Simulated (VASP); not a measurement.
# Ca7NiS8 (a cell with a defect) in VASP: single point with PBEsol+U

Aim: the single point of Ca7NiS8 (a cell with a defect) with PBEsol+U.

Everything below comes from runs of VASP 6.6.1. Logs are shortened: lines on timing, memory, paths and dates and some standing lists are left out, and cuts for length are marked.

## (1) The cell of the first run

The cell holds a defect, 16 atoms: a = 5.686 Å, b = 11.372 Å, c = 5.686 Å, α = 90.00°, β = 90.00°, γ = 90.00°.

## (2) Single point, PBEsol+U

Contents of INCAR:

```
PREC = Accurate
ENCUT = 520
EDIFF = 1E-6
ISMEAR = 0
SIGMA = 0.01
LREAL = Auto
LASPH = T
NELM = 150
ALGO = Normal
ISIF = 2
LWAVE = F
LCHARG = F
LMAXMIX = 4
LDAU = T
LDAUTYPE = 2
LDAUL = -1 -1 2
LDAUU = 0 0 6.2
LDAUJ = 0 0 0
LDAUPRINT = 1
GGA = PS
NBANDS = 78
```

Contents of KPOINTS:

```
Automatic mesh
0
Gamma
  2 1 2
```

Contents of POSCAR:

```
Ca7NiS8
1.0
    5.6860000000      0.0000000000      0.0000000000
    0.0000000000     11.3720000000      0.0000000000
    0.0000000000      0.0000000000      5.6860000000
Ca S Ni
7 8 1
Direct
    0.0052967200      0.9987385800      0.0033019300
    0.0019783800      0.5012016400      0.9913296300
    0.9932787300      0.2532701200      0.5009214700
    0.0005232600      0.7502530700      0.4980224500
    0.5054993900      0.0007644300      0.5100528500
    0.5074335100      0.4956409300      0.4990010700
    0.5162658500      0.2510591400      0.9977985600
    0.5012372400      0.0045836500      0.9984467300
    0.4970953500      0.5073970200      0.9932189700
    0.5003499800      0.2506277300      0.5025815700
    0.4894463900      0.7495108000      0.5062025300
    0.9995014800      0.9987073100      0.5054457100
    0.9852604700      0.5026085600      0.5016805400
    0.0131550100      0.2565175500      0.9956207500
    0.9941526800      0.7506626200      0.0069948600
    0.5077602400      0.7452301600      0.0031623300
```

Potentials or basis: VASP PAW PBE potentials, release 64 (Ca_sv, S, Ni).

Command:

```sh
$ cat potpaw_PBE.64/Ca_sv/POTCAR potpaw_PBE.64/S/POTCAR potpaw_PBE.64/Ni/POTCAR > POTCAR
$ mpirun -np 1 vasp_std > vasp.out
```

OUTCAR:

```text
PREC = Accurate
   ENCUT = 520
   EDIFF = 1E-6
   ISMEAR = 0
   LREAL = Auto
   LASPH = T
   NELM = 150
   ISIF = 2
   GGA = PS

 ion  position               nearest neighbor table
   1  0.005  0.999  0.003-   8 2.82  15 2.82  12 2.83  12 2.86   8 2.87  14 2.93
   2  0.002  0.501  0.991-  14 2.78  13 2.79   9 2.82  15 2.84   9 2.87  13 2.90
   3  0.993  0.253  0.501-  10 2.80  14 2.82  13 2.84  14 2.88  10 2.88  12 2.90
   4  0.001  0.750  0.498-  11 2.78  15 2.79  13 2.82  12 2.83  15 2.89  11 2.91
   5  0.505  0.001  0.510-   8 2.78  12 2.81  10 2.84  11 2.86  12 2.88   8 2.91
   6  0.507  0.496  0.499-  13 2.72  10 2.79   9 2.81   9 2.88  11 2.89  13 2.97
   7  0.516  0.251  0.998-   8 2.80  10 2.82  14 2.83  14 2.86  10 2.87   9 2.92
   8  0.501  0.005  0.998-   5 2.78   7 2.80   1 2.82   1 2.87   5 2.91
   9  0.497  0.507  0.993-  16 2.71   6 2.81   2 2.82   2 2.87   6 2.88   7 2.92
  10  0.500  0.251  0.503-   6 2.79   3 2.80   7 2.82   5 2.84   7 2.87   3 2.88
  11  0.489  0.750  0.506-   4 2.78  16 2.83   5 2.86  16 2.86   6 2.89   4 2.91
  12  1.000  0.999  0.505-   5 2.81   4 2.83   1 2.83   1 2.86   5 2.88   3 2.90
  13  0.985  0.503  0.502-   6 2.72   2 2.79   4 2.82   3 2.84   2 2.90   6 2.97
  14  0.013  0.257  0.996-   2 2.78   3 2.82   7 2.83   7 2.86   3 2.88   1 2.93
  15  0.994  0.751  0.007-  16 2.77   4 2.79   1 2.82   2 2.84   4 2.89  16 2.92
  16  0.508  0.745  0.003-   9 2.71  15 2.77  11 2.83  11 2.86  15 2.92

  LATTYP: Found a simple tetragonal cell.
 ALAT       =     5.6860000000
 C/A-ratio  =     2.0000000000

  Lattice vectors:

 A1 = (  -5.6860000000,   0.0000000000,   0.0000000000)
 A2 = (   0.0000000000,   0.0000000000,   5.6860000000)
 A3 = (   0.0000000000,  11.3720000000,   0.0000000000)

Analysis of symmetry for initial positions (statically):
=====================================================================
 Subroutine PRICEL returns:
 Original cell was already a primitive cell.

 Routine SETGRP: Setting up the symmetry group for a
 simple tetragonal supercell.

 Subroutine GETGRP returns: Found  1 space group operations
 (whereof  1 operations were pure point group operations)
 out of a pool of 16 trial point group operations.

The static configuration has the point symmetry C_1 .

Analysis of symmetry for dynamics (positions and initial velocities):
=====================================================================
 Subroutine PRICEL returns:
 Original cell was already a primitive cell.

 Routine SETGRP: Setting up the symmetry group for a
 simple tetragonal supercell.

 Subroutine GETGRP returns: Found  1 space group operations
 (whereof  1 operations were pure point group operations)
 out of a pool of 16 trial point group operations.

The dynamic configuration has the point symmetry C_1 .

 Subroutine INISYM returns: Found  1 space group operations
 (whereof  1 operations are pure point group operations),
 and found     1 'primitive' translations

----------------------------------------------------------------------------------------

                                     Primitive cell

  volume of cell :     367.6635

  direct lattice vectors                    reciprocal lattice vectors
     5.686000000  0.000000000  0.000000000     0.175870559  0.000000000  0.000000000
     0.000000000 11.372000000  0.000000000     0.000000000  0.087935280  0.000000000
     0.000000000  0.000000000  5.686000000     0.000000000  0.000000000  0.175870559

  length of vectors
     5.686000000 11.372000000  5.686000000     0.175870559  0.087935280  0.175870559

  position of ions in fractional coordinates (direct lattice)
     0.005296720  0.998738580  0.003301930
     0.001978380  0.501201640  0.991329630
     0.993278730  0.253270120  0.500921470
     0.000523260  0.750253070  0.498022450
     0.505499390  0.000764430  0.510052850
[... 78 lines left out ...]
   LASPH  =      T    aspherical Exc in radial PAW
   ENCUT  =  520.0 eV  38.22 Ry    6.18 a.u.  10.57 21.14 10.57*2*pi/ulx,y,z
   NELM   =    150;   NELMIN=  2; NELMDL= -5     # of ELM steps
   EDIFF  = 0.1E-05   stopping-criterion for ELM
   LREAL  =      T    real-space projection
   EDIFFG = 0.1E-04   stopping-criterion for IOM
   NSW    =      0    number of steps for IOM
   IBRION =     -1    ionic relax: 0-MD 1-quasi-New 2-CG
   NFREE  =      0    steps in history (QN), initial steepest desc. (CG)
   ISIF   =      2    stress and relaxation
   ISYM   =      2    0-nonsym 1-usesym 2-fastsym
   POTIM  = 0.5000    time-step for ionic-motion
   TEBEG  =    0.0;   TEEND  =   0.0 temperature during run
   PSTRESS=    0.0 pullay stress
   NELECT =     128.0000    total number of electrons
   NUPDOWN=      -1.0000    fix difference up-down
   EMIN   =  10.00;   EMAX   =-10.00  energy-range for DOS
   EFERMI =   0.00;   METHOD = LEGACY
   ISMEAR =     0;   SIGMA  =   0.01  broadening in eV -4-tet -1-fermi 0-gaus
   EFERMI_NEDOS =   21; number of points for ismear=-14 and -15
   IALGO  =     38    algorithm
   IMIX   =      4    mixing-type and parameters
     AMIX     =   0.40;   BMIX     =  1.00
     AMIX_MAG =   1.60;   BMIX_MAG =  1.00
  volume/ion in A,a.u.               =      22.98       155.07
  Fermi-wavevector in a.u.,A,eV,Ry     =   1.151670  2.176340 18.045996  1.326343
  Thomas-Fermi vector in A             =   2.288326
   LORBIT       =      0    0 simple, 1 ext, 2 COOP (PROOUT), +10 PAW based schemes
 LDA+U is selected, type is set to LDAUTYPE =  2
   angular momentum for each species LDAUL =    -1   -1    2
   U (eV)           for each species LDAUU =   0.0  0.0  6.2
   J (eV)           for each species LDAUJ =   0.0  0.0  0.0
   GGA     = PS    functional components
   LHFCALC =     F    Hartree Fock is set to
   AEXX    =    0.0000 exact exchange contribution
   IVDW    =     0    specifies the selected vdW correction
   LEPSILON=     F    determine dielectric tensor
   LRPA    =     F    only Hartree local field effects (RPA)
 non-spin polarized calculation
 Gauss-broadening in eV      SIGMA  =   0.01
  energy-cutoff  :      520.00
  volume of cell :      367.66
 maximum number of plane-waves:      9922
   NGX = 21   NGY = 43   NGZ = 21

atom =  16  type =  3  l = 2

 onsite density matrix

spin component  1

  0.9623  0.0000  0.0016  0.0000  0.0022
  0.0000  0.9624  0.0019  0.0000  0.0026
  0.0016  0.0019  0.7681 -0.0004 -0.1514
  0.0000  0.0000 -0.0004  0.9603 -0.0007
  0.0022  0.0026 -0.1514 -0.0007  0.5877

spin component  2

  0.9623  0.0000  0.0016  0.0000  0.0022
  0.0000  0.9624  0.0019  0.0000  0.0026
  0.0016  0.0019  0.7681 -0.0004 -0.1514
  0.0000  0.0000 -0.0004  0.9603 -0.0007
  0.0022  0.0026 -0.1514 -0.0007  0.5877

 occupancies and eigenvectors

  o =  0.5016  v =  0.0060  0.0069 -0.4939 -0.0018 -0.8695  0.0000  0.0000  0.0000  0.0000  0.0000      0.0000  0.0000  0.0000  0.0000  0.0000  0.0000  0.0000  0.0000  0.0000  0.0000
  o =  0.5016  v =  0.0000  0.0000  0.0000  0.0000  0.0000  0.0060  0.0069 -0.4939 -0.0018 -0.8695      0.0000  0.0000  0.0000  0.0000  0.0000  0.0000  0.0000  0.0000  0.0000  0.0000
  o =  0.8541  v =  0.0000  0.0000  0.0000  0.0000  0.0000 -0.0027 -0.0030  0.8695  0.0001 -0.4940      0.0000  0.0000  0.0000  0.0000  0.0000  0.0000  0.0000  0.0000  0.0000  0.0000
  o =  0.8541  v = -0.0027 -0.0030  0.8695  0.0001 -0.4940  0.0000  0.0000  0.0000  0.0000  0.0000      0.0000  0.0000  0.0000  0.0000  0.0000  0.0000  0.0000  0.0000  0.0000  0.0000
  o =  0.9603  v = -0.0026 -0.0120 -0.0011  0.9999 -0.0016  0.0000  0.0000  0.0000  0.0000  0.0000      0.0000  0.0000  0.0000  0.0000  0.0000  0.0000  0.0000  0.0000  0.0000  0.0000
  o =  0.9603  v =  0.0000  0.0000  0.0000  0.0000  0.0000 -0.0026 -0.0120 -0.0011  0.9999 -0.0016      0.0000  0.0000  0.0000  0.0000  0.0000  0.0000  0.0000  0.0000  0.0000  0.0000
  o =  0.9623  v =  0.0000  0.0000  0.0000  0.0000  0.0000  0.9897 -0.1433  0.0044  0.0009  0.0032      0.0000  0.0000  0.0000  0.0000  0.0000  0.0000  0.0000  0.0000  0.0000  0.0000
  o =  0.9623  v =  0.9897 -0.1433  0.0044  0.0009  0.0032  0.0000  0.0000  0.0000  0.0000  0.0000      0.0000  0.0000  0.0000  0.0000  0.0000  0.0000  0.0000  0.0000  0.0000  0.0000
  o =  0.9625  v =  0.0000  0.0000  0.0000  0.0000  0.0000 -0.1433 -0.9896 -0.0067 -0.0123 -0.0050      0.0000  0.0000  0.0000  0.0000  0.0000  0.0000  0.0000  0.0000  0.0000  0.0000
  o =  0.9625  v = -0.1433 -0.9896 -0.0067 -0.0123 -0.0050  0.0000  0.0000  0.0000  0.0000  0.0000      0.0000  0.0000  0.0000  0.0000  0.0000  0.0000  0.0000  0.0000  0.0000  0.0000

 number of electron     127.9999995 magnetization

 Free energy of the ion-electron system (eV)
  ---------------------------------------------------
  ext. energy  EPLUGINS =         0.00000000
  ---------------------------------------------------
  free energy    TOTEN  =       -80.99679427 eV

  energy without entropy =      -80.99679427  energy(sigma->0) =      -80.99679427

 E-fermi :   2.9906     XC(G=0):  -9.5005

 val. band max:        2.8402841880   @ k =   0.0000   0.0000   0.0000
 cond. band min:       3.3210404488   @ k =   0.5000   0.0000   0.5000
 fundamental gap:      0.4807562608
 Fermi energy:         2.9906072508

 k-point     1 :       0.0000    0.0000    0.0000
  band No.  band energies     occupation
      1     -36.7676      2.00000
      2     -36.5806      2.00000
      3     -36.4894      2.00000
      4     -36.4342      2.00000
      5     -36.4326      2.00000
      6     -36.3971      2.00000
[... 305 lines left out ...]
     75       7.9519      0.00000
     76       8.0194      0.00000
 [bands above 76 left out]

------------------------ aborting loop because EDIFF is reached ----------------------------------------

  FORCE on cell =-STRESS in cart. coord.  units (eV):
  Direction    XX          YY          ZZ          XY          YZ          ZX
  --------------------------------------------------------------------------------------
  -------------------------------------------------------------------------------------
  Total       -7.0316671     -8.9501424     -7.1531790     -0.0448846      0.0244092      0.0044035
  in kB      -30.6420858    -39.0022773    -31.1716015     -0.1955947      0.1063687      0.0191891
  external PRESSURE =     -33.6053215 kB  Pullay stress =       0.0000000 kB

 VOLUME and BASIS-vectors are now :
 -----------------------------------------------------------------------------
  energy-cutoff  :      520.00
  volume of cell :      367.66
      direct lattice vectors                 reciprocal lattice vectors
     5.686000000  0.000000000  0.000000000     0.175870559  0.000000000  0.000000000
     0.000000000 11.372000000  0.000000000     0.000000000  0.087935280  0.000000000
     0.000000000  0.000000000  5.686000000     0.000000000  0.000000000  0.175870559

 POSITION                                       TOTAL-FORCE (eV/Angst)
 -----------------------------------------------------------------------------------
      0.03012     11.35766      0.01877        -0.022845     -0.147552      0.022605
      0.01125      5.69967      5.63670        -0.016107      0.392301      0.193682
      5.64778      2.88019      2.84824         0.253129     -0.122794     -0.090161
      0.00298      8.53188      2.83176        -0.163510     -0.002980      0.132018
      2.87427      0.00869      2.90016        -0.111574     -0.333750     -0.209741
      2.88527      5.63643      2.83732        -0.361231      0.552722     -0.102027
[... 8 lines left out ...]
      5.65275      8.53654      0.03977        -0.141477     -0.064393     -0.176630
      2.88712      8.47476      0.01798         0.021805     -0.201398     -0.064329
 -----------------------------------------------------------------------------------
    total drift:                                0.002005      0.001049     -0.003042

  FREE ENERGIE OF THE ION-ELECTRON SYSTEM (eV)
  ---------------------------------------------------
  free  energy   TOTEN  =       -80.9967942652 eV

  energy  without entropy=      -80.9967942652  energy(sigma->0) =      -80.99679427
```

Run time: 6.6 min. Hardware: 1 thread of Intel Xeon 8259CL, shared host; peak memory 0.42 GiB.

What came out:

- Free energy: -80.9968 eV
- Pressure: -3.4 GPa
- Largest force: 0.990 eV/Å
- Band gap on the k mesh: zero (bands 64 and 65 overlap by 0.48 eV)

Forces in eV/Å, atoms in the order of the input:
```
Ca  -0.023 -0.148  0.023
Ca  -0.016  0.392  0.194
Ca   0.253 -0.123 -0.090
Ca  -0.164 -0.003  0.132
Ca  -0.112 -0.334 -0.210
Ca  -0.361  0.553 -0.102
Ca  -0.182  0.010  0.098
S    0.079 -0.796  0.225
S    0.072  0.970  0.186
S   -0.048 -0.011 -0.115
S    0.309 -0.075 -0.002
S    0.031  0.277 -0.082
S    0.388 -0.232 -0.170
S   -0.107 -0.216  0.154
S   -0.141 -0.064 -0.177
Ni   0.022 -0.201 -0.064
```

Levels at points of the mesh, in eV from the Fermi level:
```
           k point  band 60  band 61  band 62  band 63  band 64  band 65  band 66  band 67  band 68  band 69
(0.00, 0.00, 0.00)    -0.91    -0.91    -0.44    -0.39    -0.38    -0.15     1.88     2.03     2.05     2.30
(0.50, 0.00, 0.00)    -1.03    -1.01    -0.94    -0.85    -0.78     0.37     2.60     2.92     3.95     4.11
(0.00, 0.00, 0.50)    -1.09    -1.01    -0.93    -0.83    -0.75     0.37     2.60     2.96     3.94     4.25
(0.50, 0.00, 0.50)    -1.37    -1.34    -1.34    -1.29     0.33     0.59     4.32     4.46     4.47     4.53
```

Eigenvalues of the final occupation matrices:
```csv
site,spin,trace,eigenvalues
site 16 d,1,4.24,0.50 0.85 0.96 0.96 0.96
site 16 d,2,4.24,0.50 0.85 0.96 0.96 0.96
```

Caveat: the k points lie up to 0.55 Å⁻¹ apart; the PAW data sets were made with another functional, which shifts forces and pressure a little; the run has no spin polarisation; U without spin polarisation on a metal has little footing.

The gap in the log of VASP goes by the Fermi energy; the results here count the filled bands.